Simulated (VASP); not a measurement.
Runs of VASP 6.6.1 on PdSO. The structure is that of space group P3m1 (No. 156), or close to it. The cells are those of the table. 

```csv
level,potentials or basis,cell,smearing,gap on the mesh (eV),largest force (eV/Å)
r2SCAN,"VASP PAW PBE potentials, release 64 (Pd, O, S)","a = 3.290, b = 3.290, c = 29.164 Å, angles 90.0, 90.0, 120.0°, 3 atoms",fermi-dirac 0.02 eV,0.99,0.03
PBEsol,"VASP PAW PBE potentials, release 64 (Pd, O, S)","a = 3.284, b = 3.284, c = 29.164 Å, angles 90.0, 90.0, 120.0°, 3 atoms",fermi-dirac 0.02 eV,0.84,0.01
LDA,"VASP PAW LDA potentials, release 64 (Pd, O, S)","a = 3.256, b = 3.256, c = 29.164 Å, angles 90.0, 90.0, 120.0°, 3 atoms",fermi-dirac 0.02 eV,(a),0.01
PBE,"VASP PAW PBE potentials, release 64 (Pd, O, S)","a = 3.330, b = 3.330, c = 29.164 Å, angles 90.0, 90.0, 120.0°, 3 atoms",fermi-dirac 0.02 eV,0.87,0.02
PBE,"VASP PAW PBE potentials, release 64 (Pd, O, S)","a = 3.290, b = 3.290, c = 29.164 Å, angles 90.0, 90.0, 120.0°, 3 atoms",fermi-dirac 0.02 eV,(b),0.27
r2SCAN,"VASP PAW PBE potentials, release 64 (Pd, O, S)","a = 3.290, b = 3.290, c = 29.164 Å, angles 90.0, 90.0, 120.0°, 3 atoms",gaussian 0.01 eV,0.99,0.03
LDA,"VASP PAW LDA potentials, release 64 (Pd, O, S)","a = 3.290, b = 3.290, c = 29.164 Å, angles 90.0, 90.0, 120.0°, 3 atoms",gaussian 0.01 eV,(c),0.63
```

Alike in all rows: task single point; no spin polarisation; k mesh 12 × 12 × 1; cutoff (eV) 520.

Task: Estimate the missing entries.

Result: (a) 0.81; (b) 0.83; (c) 0.77.

Caveats: the PAW data sets were made with another functional, which shifts forces and pressure a little (some runs).

A k mesh can miss the band edges, and the runs leave out spin-orbit coupling on Pd.

Wall time of the runs with 3 atoms in the input: LDA single point (2 runs), 68 to 73 s each; PBEsol single point, 1.7 min; PBE single point (2 runs), 96 s to 2.7 min each; r2SCAN single point (2 runs), 4.7 min each. They ran on one MPI rank of Intel Xeon 6975P-C (Granite Rapids). Launch command: `mpirun -np 1 vasp_std > vasp.out`. Each time covers all that its run computed. The hosts were shared, so the times are rough.
